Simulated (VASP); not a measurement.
# In2SiS (P4/mmm) in VASP: further runs

Runs on In2SiS. Level: PBE. Tasks: single point.

Program: VASP 6.6.1. These are calculated values, not measurements. Logs are shortened: lines on timing, memory, paths and dates and some standing lists are left out, and cuts for length are marked.

## 1. The cell of the first run

It takes space group P4/mmm (No. 123, tetragonal). The conventional cell has a = 5.295 Å, b = 5.295 Å, c = 3.220 Å, α = 90.00°, β = 90.00°, γ = 90.00°. Within 3.5 Å of In (site symmetry mmm) lie 2 S at 2.65 Å and 4 Si at 3.10 Å and 2 In at 3.22 Å. Within 4.1 Å of Si (site symmetry 4/mmm) lie 8 In at 3.10 Å and 2 Si at 3.22 Å and 8 S at 4.08 Å. Within 3.5 Å of S (site symmetry 4/mmm) lie 4 In at 2.65 Å and 2 S at 3.22 Å.

The cell was generated, and may not be a known phase.

## 2. Single point, PBE

The input, INCAR:

```
PREC = Accurate ; ENCUT = 500
EDIFF = 1E-6 ; ISMEAR = 0
SIGMA = 0.15 ; LREAL = F
LASPH = T ; NELM = 120
ALGO = Normal ; ISIF = 2
LWAVE = F ; LCHARG = F
GGA = PE ; NBANDS = 26
GGA_COMPAT = F
```

The input, KPOINTS:

```
Automatic mesh
0
Gamma
  3 3 4
```

The input, POSCAR:

```
In2SiS
1.0
    5.2952765381      0.0000000000      0.0000000000
    0.0000000000      5.2952765381      0.0000000000
    0.0000000000      0.0000000000      3.2197191541
In Si S
2 1 1
Direct
    0.0000000000      0.5000000000      0.0000000000
    0.5000000000      0.0000000000      0.0000000000
    0.0000000000      0.0000000000      0.5000000000
    0.5000000000      0.5000000000      0.0000000000
```

Potentials or basis: VASP PAW PBE potentials, release 64 (In_d, Si, S).

The run is started by

```sh
cat potpaw_PBE.64/In_d/POTCAR potpaw_PBE.64/Si/POTCAR potpaw_PBE.64/S/POTCAR > POTCAR
mpirun -np 1 vasp_std > vasp.out
```

OUTCAR:

```text
PREC = Accurate
   ENCUT = 500
   EDIFF = 1E-6
   ISMEAR = 0
   LREAL = F
   LASPH = T
   NELM = 120
   ISIF = 2
   GGA = PE

 ion  position               nearest neighbor table
   1  0.000  0.500  0.000-   4 2.65   4 2.65   3 3.10   3 3.10   3 3.10   3 3.10   2 3.74   2 3.74
                             2 3.74   2 3.74
   2  0.500  0.000  0.000-   4 2.65   4 2.65   3 3.10   3 3.10   3 3.10   3 3.10   1 3.74   1 3.74
                             1 3.74   1 3.74
   3  0.000  0.000  0.500-   1 3.10   2 3.10   1 3.10   2 3.10   1 3.10   1 3.10   2 3.10   2 3.10

   4  0.500  0.500  0.000-   1 2.65   2 2.65   2 2.65   1 2.65

  LATTYP: Found a simple tetragonal cell.
 ALAT       =     5.2952765381
 C/A-ratio  =     0.6080360735

  Lattice vectors:

 A1 = (   5.2952765381,   0.0000000000,   0.0000000000)
 A2 = (   0.0000000000,   5.2952765381,   0.0000000000)
 A3 = (   0.0000000000,   0.0000000000,   3.2197191541)

Analysis of symmetry for initial positions (statically):
=====================================================================
 Subroutine PRICEL returns:
 Original cell was already a primitive cell.

 Routine SETGRP: Setting up the symmetry group for a
 simple tetragonal supercell.

 Subroutine GETGRP returns: Found 16 space group operations
 (whereof 16 operations were pure point group operations)
 out of a pool of 16 trial point group operations.

The static configuration has the point symmetry D_4h.

Analysis of symmetry for dynamics (positions and initial velocities):
=====================================================================
 Subroutine PRICEL returns:
 Original cell was already a primitive cell.

 Routine SETGRP: Setting up the symmetry group for a
 simple tetragonal supercell.

 Subroutine GETGRP returns: Found 16 space group operations
 (whereof 16 operations were pure point group operations)
 out of a pool of 16 trial point group operations.

The dynamic configuration has the point symmetry D_4h.

 Subroutine INISYM returns: Found 16 space group operations
 (whereof 16 operations are pure point group operations),
 and found     1 'primitive' translations

----------------------------------------------------------------------------------------

                                     Primitive cell

[... 74 lines left out ...]
   LSORBIT =      F    spin-orbit coupling
   LASPH  =      T    aspherical Exc in radial PAW
   ENCUT  =  500.0 eV  36.75 Ry    6.06 a.u.   9.65  9.65  5.87*2*pi/ulx,y,z
   NELM   =    120;   NELMIN=  2; NELMDL= -5     # of ELM steps
   EDIFF  = 0.1E-05   stopping-criterion for ELM
   LREAL  =      F    real-space projection
   EDIFFG = 0.1E-04   stopping-criterion for IOM
   NSW    =      0    number of steps for IOM
   IBRION =     -1    ionic relax: 0-MD 1-quasi-New 2-CG
   NFREE  =      0    steps in history (QN), initial steepest desc. (CG)
   ISIF   =      2    stress and relaxation
   ISYM   =      2    0-nonsym 1-usesym 2-fastsym
   POTIM  = 0.5000    time-step for ionic-motion
   TEBEG  =    0.0;   TEEND  =   0.0 temperature during run
   PSTRESS=    0.0 pullay stress
   NELECT =      36.0000    total number of electrons
   NUPDOWN=      -1.0000    fix difference up-down
   EMIN   =  10.00;   EMAX   =-10.00  energy-range for DOS
   EFERMI =   0.00;   METHOD = LEGACY
   ISMEAR =     0;   SIGMA  =   0.15  broadening in eV -4-tet -1-fermi 0-gaus
   EFERMI_NEDOS =   21; number of points for ismear=-14 and -15
   IALGO  =     38    algorithm
   IMIX   =      4    mixing-type and parameters
     AMIX     =   0.40;   BMIX     =  1.00
     AMIX_MAG =   1.60;   BMIX_MAG =  1.00
  volume/ion in A,a.u.               =      22.57       152.31
  Fermi-wavevector in a.u.,A,eV,Ry     =   1.204973  2.277068 19.755107  1.451959
  Thomas-Fermi vector in A             =   2.340683
   LORBIT       =      0    0 simple, 1 ext, 2 COOP (PROOUT), +10 PAW based schemes
   GGA     = PE    functional components
   LHFCALC =     F    Hartree Fock is set to
   AEXX    =    0.0000 exact exchange contribution
   IVDW    =     0    specifies the selected vdW correction
   LEPSILON=     F    determine dielectric tensor
   LRPA    =     F    only Hartree local field effects (RPA)
 non-spin polarized calculation
 Gauss-broadening in eV      SIGMA  =   0.15
  energy-cutoff  :      500.00
  volume of cell :       90.28
 maximum number of plane-waves:      2308
 NGX is ok and might be reduce to    40
   NGX = 19   NGY = 19   NGZ = 11

 number of electron      36.0000022 magnetization

 Free energy of the ion-electron system (eV)
  ---------------------------------------------------
  ext. energy  EPLUGINS =         0.00000000
  ---------------------------------------------------
  free energy    TOTEN  =       -13.96417753 eV

  energy without entropy =      -13.92862435  energy(sigma->0) =      -13.94640094

 E-fermi :   6.5589     XC(G=0): -10.1214

 val. band max:        6.5403011783   @ k =   0.3333   0.0000   0.0000
 cond. band min:       6.5671775223   @ k =   0.0000   0.0000   0.5000
 fundamental gap:      0.0268763440
 Fermi energy:         6.5588785855

 k-point     1 :       0.0000    0.0000    0.0000
  band No.  band energies     occupation
      1      -8.4370      2.00000
      2      -7.9293      2.00000
      3      -7.9288      2.00000
      4      -7.8053      2.00000
      5      -7.7045      2.00000
      6      -7.6494      2.00000
[... 250 lines left out ...]
     25      12.9444      0.00000
     26      12.9446      0.00000

------------------------ aborting loop because EDIFF is reached ----------------------------------------

  FORCE on cell =-STRESS in cart. coord.  units (eV):
  Direction    XX          YY          ZZ          XY          YZ          ZX
  --------------------------------------------------------------------------------------
  -------------------------------------------------------------------------------------
  Total       -0.0484579     -0.0484579     -0.0669906      0.0000000      0.0000000      0.0000000
  in kB       -0.8599636     -0.8599636     -1.1888563      0.0000000      0.0000000      0.0000000
  external PRESSURE =      -0.9695945 kB  Pullay stress =       0.0000000 kB

 VOLUME and BASIS-vectors are now :
 -----------------------------------------------------------------------------
  energy-cutoff  :      500.00
  volume of cell :       90.28
      direct lattice vectors                 reciprocal lattice vectors
     5.295276538  0.000000000  0.000000000     0.188847550  0.000000000  0.000000000
     0.000000000  5.295276538  0.000000000     0.000000000  0.188847550  0.000000000
     0.000000000  0.000000000  3.219719154     0.000000000  0.000000000  0.310586095

 POSITION                                       TOTAL-FORCE (eV/Angst)
 -----------------------------------------------------------------------------------
      0.00000      2.64764      0.00000         0.000000      0.000000      0.000000
      2.64764      0.00000      0.00000         0.000000      0.000000      0.000000
      0.00000      0.00000      1.60986         0.000000      0.000000      0.000000
      2.64764      2.64764      0.00000         0.000000      0.000000      0.000000
 -----------------------------------------------------------------------------------
    total drift:                               -0.000000      0.000000     -0.000000

  FREE ENERGIE OF THE ION-ELECTRON SYSTEM (eV)
  ---------------------------------------------------
  free  energy   TOTEN  =       -13.9641775257 eV

  energy  without entropy=      -13.9286243459  energy(sigma->0) =      -13.94640094
```

stdout:

```text
POSCAR found type information on POSCAR InSiS
 POSCAR found :  3 types and       4 ions
 scaLAPACK will be used
 LDA part: xc-table for (Slater+PW92), standard interpolation
 POSCAR, INCAR and KPOINTS ok, starting setup
 FFT: planning ... GRIDC
 FFT: planning ... GRID_SOFT
 FFT: planning ... GRID
 WAVECAR not read
 entering main loop
```

Run time: 18 s. Hardware: 1 thread of Intel Xeon 8259CL, shared host; peak memory 0.19 GiB.

Results:

```
Free energy            : -13.9642 eV
Pressure               : -0.1 GPa
Band gap on the k mesh : zero (bands 18 and 19 overlap by 1.58 eV)
```

Levels at points of the mesh, in eV from the Fermi level:
```
           k point  band 16  band 17  band 18  band 19  band 20  band 21
(0.00, 0.00, 0.00)    -1.63    -1.54    -1.54    -0.13     3.81     4.45
(0.00, 0.00, 0.50)    -3.59    -1.27     0.01     0.57     0.57     2.20
```

Caveat: the k points lie up to 0.49 Å⁻¹ apart, too coarse for converged energies and pressures of a metal; spin-orbit coupling is left out, which moves the levels of the heavy elements.

(Part 1 of 2 ends here.)

The gap in the log of VASP goes by the Fermi energy; the results here count the filled bands.